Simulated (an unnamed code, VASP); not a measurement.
## Two plane-wave programs on AlAs

```
As Al
1.0
     0.00000    2.86765    2.86765
     2.86765    0.00000    2.86765
     2.86765    2.86765    0.00000
As Al
1 1
Cartesian
  4.3015 4.3015 4.3015
  0.0000 0.0000 0.0000
```

Alike in both runs: task single point; functional PBE; dispersion D3(BJ); k mesh 8 × 8 × 8; occupations fermi-dirac, width 0.05 eV; no spin polarisation.

|  | VASP | unnamed code |
| --- | --- | --- |
| version | VASP 6.6.1 | unnamed code |
| potentials or method | VASP PAW PBE potentials, release 64 (As, Al) | unnamed-code PAW |
| plane-wave cutoff (eV) | 500 | 420 |
| valence electrons in the cell | 8 | 18 |

```csv
,VASP,unnamed code,unnamed code less VASP
gap on the k mesh at the Fermi level (eV),1.50,1.51,+0.009
least direct gap on the mesh (eV),1.75,1.75,-0.005
pressure (GPa),-2.4,-2.5,-0.15
```

VASP's potentials hold 8 valence electrons a cell and the unnamed code's 18, so a difference there can come from the potentials and not from the codes.

How long it took:

- unnamed code: 0.86 s of wall time on 2 threads of an Arm Neoverse V2, started by `dft run input.yaml --threads 2 --pin off --max-ram 5120MiB --backend cpu --events-out ev --progress --plain --runs-dir out`.

Each run was timed once on a host shared with other jobs, which can slow it. A time includes anything else that the run computed. The unnamed code was a development build.
